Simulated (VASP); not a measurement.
# Y5N (F-43m) in VASP: further runs

The runs below take Y5N through single point, relaxation of cell and atoms, with PBE.

Program: VASP 6.6.1. These are calculated values, not measurements. Logs are shortened: lines on timing, memory, paths and dates and some standing lists are left out, and cuts for length are marked.

## (1) The cell of the first run

It takes space group F-43m (No. 216, cubic). The conventional cell has a = 8.092 Å, b = 8.092 Å, c = 8.092 Å, α = 90.00°, β = 90.00°, γ = 90.00°. Within 3.7 Å of Y (site symmetry 3m) lie 9 Y at 2.84 to 3.35 Å and 3 N at 3.36 Å. Y (site symmetry -43m) has 12 Y at 3.35 Å and 4 N at 3.50 Å within 4.4 Å. Within 4.4 Å of N (site symmetry -43m) lie 16 Y at 3.36 to 3.50 Å.

The cell was generated, and may not be a known phase.

## (2) Single point, PBE, collinear spin, ferromagnetic start

Contents of INCAR:

```
PREC = Accurate
ENCUT = 520
EDIFF = 1E-6
ISMEAR = 0
SIGMA = 0.1
LREAL = False
LASPH = True
NELM = 150
ALGO = Fast
ISIF = 2
LWAVE = False
LCHARG = False
ISPIN = 2
MAGMOM = 0 0 0 0 0 1
LORBIT = 11
LMAXMIX = 4
GGA = PE
NBANDS = 43
```

Contents of KPOINTS:

```
Automatic mesh
0
Gamma
  4 4 4
```

Contents of POSCAR:

```
Y5N
1.0
    0.0000000000      4.0461876000      4.0461876000
    4.0461876000      0.0000000000      4.0461876000
    4.0461876000      4.0461876000      0.0000000000
Y N
5 1
Direct
    0.3719714300      0.8760095200      0.8760095200
    0.8760095200      0.8760095200      0.8760095200
    0.2500000000      0.2500000000      0.2500000000
    0.8760095200      0.8760095200      0.3719714300
    0.8760095200      0.3719714300      0.8760095200
    0.5000000000      0.5000000000      0.5000000000
```

Potentials or basis: VASP PAW PBE potentials, release 64 (Y_sv, N).

The run is started by

```console
$ cat potpaw_PBE.64/Y_sv/POTCAR potpaw_PBE.64/N/POTCAR > POTCAR
$ mpirun -np 1 vasp_std > vasp.out
```

OUTCAR:

```text
PREC = Accurate
   ENCUT = 520
   EDIFF = 1E-6
   ISMEAR = 0
   LREAL = False
   LASPH = True
   NELM = 150
   ISIF = 2
   ISPIN = 2
   LORBIT = 11
   GGA = PE

 ion  position               nearest neighbor table
   1  0.372  0.876  0.876-   2 2.84   4 2.84   5 2.84   2 2.88   4 2.88   5 2.88   3 3.35   3 3.35
                             3 3.35
   2  0.876  0.876  0.876-   1 2.84   4 2.84   5 2.84   4 2.88   5 2.88   1 2.88   3 3.35   3 3.35
                             3 3.35
   3  0.250  0.250  0.250-   4 3.35   5 3.35   1 3.35   4 3.35   1 3.35   5 3.35   2 3.35   2 3.35
                             2 3.35   4 3.35   1 3.35   5 3.35
   4  0.876  0.876  0.372-   1 2.84   2 2.84   5 2.84   2 2.88   5 2.88   1 2.88   3 3.35   3 3.35
                             3 3.35
   5  0.876  0.372  0.876-   1 2.84   2 2.84   4 2.84   4 2.88   2 2.88   1 2.88   3 3.35   3 3.35
                             3 3.35
   6  0.500  0.500  0.500-

  LATTYP: Found a face centered cubic cell.
 ALAT       =     8.0923752000

  Lattice vectors:

 A1 = (   0.0000000000,   4.0461876000,   4.0461876000)
 A2 = (   4.0461876000,   0.0000000000,   4.0461876000)
 A3 = (   4.0461876000,   4.0461876000,   0.0000000000)

Analysis of symmetry for initial positions (statically):
=====================================================================
 Subroutine PRICEL returns:
 Original cell was already a primitive cell.

 Routine SETGRP: Setting up the symmetry group for a
 face centered cubic supercell.

 Subroutine GETGRP returns: Found 24 space group operations
 (whereof 24 operations were pure point group operations)
 out of a pool of 48 trial point group operations.

The static configuration has the point symmetry T_d .

Analysis of symmetry for dynamics (positions and initial velocities):
=====================================================================
 Subroutine PRICEL returns:
 Original cell was already a primitive cell.

 Routine SETGRP: Setting up the symmetry group for a
 face centered cubic supercell.

 Subroutine GETGRP returns: Found 24 space group operations
 (whereof 24 operations were pure point group operations)
 out of a pool of 48 trial point group operations.

The dynamic configuration has the point symmetry T_d .

[... 137 lines left out ...]
  energy-cutoff  :      520.00
  volume of cell :      132.49
 maximum number of plane-waves:      3591
 NGX is ok and might be reduce to    48

 number of electron      60.0000002 magnetization       0.0597302

 number of electron      60.0000002 magnetization      -0.0033540

 Free energy of the ion-electron system (eV)
  ---------------------------------------------------
  ext. energy  EPLUGINS =         0.00000000
  ---------------------------------------------------
  free energy    TOTEN  =       -31.32954377 eV

  energy without entropy =      -31.26472634  energy(sigma->0) =      -31.29713506

 E-fermi :   4.3154     XC(G=0): -10.5201

 val. band max:        4.2718172246   @ k =  -0.2500   0.5000   0.2500
 cond. band min:       4.3277262968   @ k =   0.5000   0.2500   0.0000
 fundamental gap:      0.0559090721
 Fermi energy:         4.3153751490

 spin component 1

 k-point     1 :       0.0000    0.0000    0.0000
  band No.  band energies     occupation
      1     -38.1697      1.00000
      2     -37.9441      1.00000
      3     -37.5802      1.00000
      4     -37.5802      1.00000
      5     -37.5802      1.00000
      6     -20.0443      1.00000
[... 349 lines left out ...]
     41       7.2108      0.00000
     42       7.5686      0.00000
 Fermi energy:         4.3153751490

 spin component 2

 k-point     1 :       0.0000    0.0000    0.0000
  band No.  band energies     occupation
      1     -38.1701      1.00000
      2     -37.9439      1.00000
      3     -37.5807      1.00000
      4     -37.5807      1.00000
      5     -37.5807      1.00000
      6     -20.0449      1.00000
[... 349 lines left out ...]
     41       7.2102      0.00000
     42       7.5712      0.00000
 [bands above 42 left out]

------------------------ aborting loop because EDIFF is reached ----------------------------------------

  FORCE on cell =-STRESS in cart. coord.  units (eV):
  Direction    XX          YY          ZZ          XY          YZ          ZX
  --------------------------------------------------------------------------------------
  -------------------------------------------------------------------------------------
  Total       13.7815718     13.7815718     13.7815718      0.0000000      0.0000000      0.0000000
  in kB      166.6638055    166.6638055    166.6638055      0.0000000      0.0000000      0.0000000
  external PRESSURE =     166.6638055 kB  Pullay stress =       0.0000000 kB

 VOLUME and BASIS-vectors are now :
 -----------------------------------------------------------------------------
  energy-cutoff  :      520.00
  volume of cell :      132.49
      direct lattice vectors                 reciprocal lattice vectors
     0.000000000  4.046187600  4.046187600    -0.123573114  0.123573114  0.123573114
     4.046187600  0.000000000  4.046187600     0.123573114 -0.123573114  0.123573114
     4.046187600  4.046187600  0.000000000     0.123573114  0.123573114 -0.123573114

 POSITION                                       TOTAL-FORCE (eV/Angst)
 -----------------------------------------------------------------------------------
      7.08900      5.04957      5.04957        -0.271138      0.271138      0.271138
      7.08900      7.08900      7.08900        -0.271138     -0.271138     -0.271138
      2.02309      2.02309      2.02309        -0.000000     -0.000000     -0.000000
      5.04957      5.04957      7.08900         0.271138      0.271138     -0.271138
      5.04957      7.08900      5.04957         0.271138     -0.271138      0.271138
      4.04619      4.04619      4.04619        -0.000000      0.000000      0.000000
 -----------------------------------------------------------------------------------
    total drift:                                0.000058      0.000058      0.000058

  FREE ENERGIE OF THE ION-ELECTRON SYSTEM (eV)
  ---------------------------------------------------
  free  energy   TOTEN  =       -31.3295437743 eV

  energy  without entropy=      -31.2647263389  energy(sigma->0) =      -31.29713506

 total charge

# of ion       s       p       d       f       tot
--------------------------------------------------
    1        2.355   6.231   1.577   0.039  10.202
    2        2.355   6.231   1.577   0.039  10.202
    3        2.321   6.245   1.111   0.017   9.693
    4        2.355   6.231   1.577   0.039  10.202
    5        2.355   6.231   1.577   0.039  10.202
    6        1.344   1.975   0.000   0.000   3.319
--------------------------------------------------
tot         13.087  33.145   7.417   0.173  53.822

 magnetization (x)

# of ion       s       p       d       f       tot
--------------------------------------------------
    1       -0.000  -0.000  -0.001  -0.000  -0.001
    2       -0.000  -0.000  -0.001  -0.000  -0.001
    3        0.000  -0.000   0.000  -0.000   0.000
    4       -0.000  -0.000  -0.001  -0.000  -0.001
    5       -0.000  -0.000  -0.001  -0.000  -0.001
    6        0.000   0.001   0.000   0.000   0.001
--------------------------------------------------
tot         -0.000   0.001  -0.002  -0.000  -0.001
```

stdout:

```text
POSCAR found type information on POSCAR Y N
 POSCAR found :  2 types and       6 ions
 scaLAPACK will be used
 LDA part: xc-table for (Slater+PW92), standard interpolation
 POSCAR, INCAR and KPOINTS ok, starting setup
 FFT: planning ... GRIDC
 FFT: planning ... GRID_SOFT
 FFT: planning ... GRID
 WAVECAR not read
 entering main loop
WARNING in EDDRMM: call to ZHEGV failed, returncode =   8  4     38
WARNING in EDDRMM: call to ZHEGV failed, returncode =   6  3     13
WARNING in EDDRMM: call to ZHEGV failed, returncode =   8  4     13
WARNING in EDDRMM: call to ZHEGV failed, returncode =   8  4     40
```

Wall time 6.3 min (1 thread of Oxide Virtual Turin-like, shared host); peak memory 0.41 GiB.

What came out:

* Free energy: -31.3295 eV
* Pressure: 16.7 GPa
* Largest force: 0.470 eV/Å
* Band gap on the k mesh: zero (filled and empty bands overlap)
* Net moment: 0.00 μB per cell
* Valence electrons inside the program's atomic spheres: Y 10.20, 9.69 (each value once); N 3.32

Forces on the atoms (eV/Å):
```
Y   -0.271  0.271  0.271
Y   -0.271 -0.271 -0.271
Y    0.000  0.000  0.000
Y    0.271  0.271 -0.271
Y    0.271 -0.271  0.271
N    0.000  0.000  0.000
```

Levels at points of the mesh, in eV from the Fermi level:
Spin up:
| k point | band 27 | band 28 | band 29 | band 30 | band 31 | band 32 | band 33 | band 34 |
| --- | --- | --- | --- | --- | --- | --- | --- | --- |
| (0.00, 0.00, 0.00) | -1.70 | -1.70 | -1.70 | -0.13 | -0.13 | 0.66 | 0.66 | 0.66 |
| (0.50, 0.00, 0.00) | -0.83 | -0.83 | -0.45 | -0.13 | -0.13 | 0.54 | 0.76 | 0.76 |
| (0.50, 0.50, 0.00) | -0.90 | -0.40 | -0.40 | -0.15 | 0.27 | 0.37 | 0.81 | 1.32 |
Spin down:
| k point | band 27 | band 28 | band 29 | band 30 | band 31 | band 32 | band 33 | band 34 |
| --- | --- | --- | --- | --- | --- | --- | --- | --- |
| (0.00, 0.00, 0.00) | -1.70 | -1.70 | -1.70 | -0.13 | -0.13 | 0.66 | 0.66 | 0.66 |
| (0.50, 0.00, 0.00) | -0.83 | -0.83 | -0.45 | -0.13 | -0.13 | 0.54 | 0.76 | 0.76 |
| (0.50, 0.50, 0.00) | -0.90 | -0.40 | -0.40 | -0.15 | 0.27 | 0.37 | 0.81 | 1.32 |

Caveat: the cell stands under pressure.

## (3) Single point, PBE, collinear spin, ferromagnetic start

This run uses another cell than the first one, of 30.67 Å³/atom.

Contents of INCAR:

```
ALGO = Fast ; EDIFF = 1E-6
ENCUT = 520 ; GGA = PE
ISIF = 2 ; ISMEAR = 0
ISPIN = 2 ; LASPH = True
LCHARG = False ; LMAXMIX = 4
LORBIT = 11 ; LREAL = False
LWAVE = False ; MAGMOM = 0 0 0 0 0 1
NBANDS = 43 ; NELM = 150
PREC = Accurate ; SIGMA = 0.1
```

Contents of KPOINTS:

```
k-points
0
Gamma
  4 4 4
```

Contents of POSCAR:

```
Y5N
1.0
    0.0000000000      4.5143938914      4.5143938914
    4.5143938914      0.0000000000      4.5143938914
    4.5143938914      4.5143938914      0.0000000000
Y N
5 1
Direct
    0.3723618234      0.8758793922      0.8758793922
    0.8758793922      0.8758793922      0.8758793922
    0.2500000000      0.2500000000      0.2500000000
    0.8758793922      0.8758793922      0.3723618234
    0.8758793922      0.3723618234      0.8758793922
    0.5000000000      0.5000000000      0.5000000000
```

Potentials or basis: VASP PAW PBE potentials, release 64 (Y_sv, N).

The run is started by

```console
$ cat potpaw_PBE.64/Y_sv/POTCAR potpaw_PBE.64/N/POTCAR > POTCAR
$ mpirun -np 1 vasp_std > vasp.out
```

Run time: 12 min. Hardware: 1 thread of Oxide Virtual Turin-like, shared host; peak memory 0.44 GiB.

The run converged. Its results:

| Item | Value |
| --- | --- |
| Free energy | -33.5307 eV |
| Pressure | 0.0 GPa |
| Net moment | -1.38 μB per cell |
| Site moments | Y -0.16, -0.32 (each value once); N +0.13 μB |
| Valence electrons inside the program's atomic spheres | Y 9.60, 9.24 (each value once); N 3.28 |

Levels at points of the mesh, in eV from the Fermi level:
Spin up:
| k point | band 26 | band 27 | band 28 | band 29 | band 30 | band 31 | band 32 | band 33 |
| --- | --- | --- | --- | --- | --- | --- | --- | --- |
| (0.00, 0.00, 0.00) | -1.61 | -1.18 | -1.18 | -1.18 | 0.34 | 0.34 | 0.49 | 0.49 |
| (0.50, 0.00, 0.00) | -1.04 | -0.61 | -0.61 | -0.53 | 0.21 | 0.21 | 0.31 | 0.77 |
| (0.50, 0.50, 0.00) | -1.09 | -0.60 | -0.29 | -0.29 | 0.18 | 0.26 | 0.55 | 0.61 |
Spin down:
```csv
k point,band 26,band 27,band 28,band 29,band 30,band 31,band 32,band 33,band 34,band 35
"(0.00, 0.00, 0.00)",-1.58,-1.32,-1.32,-1.32,0.01,0.01,0.22,0.22,0.22,1.13
"(0.50, 0.00, 0.00)",-1.15,-0.78,-0.78,-0.69,-0.13,-0.13,0.29,0.52,0.52,0.60
"(0.50, 0.50, 0.00)",-1.39,-0.67,-0.51,-0.51,-0.01,0.14,0.18,0.38,0.75,0.97
```

Caveat: a moment this small can come from the mesh or the smearing.

(Part 1 of 2 ends here.)

The gap in the log of VASP goes by the Fermi energy; the results here count the filled bands.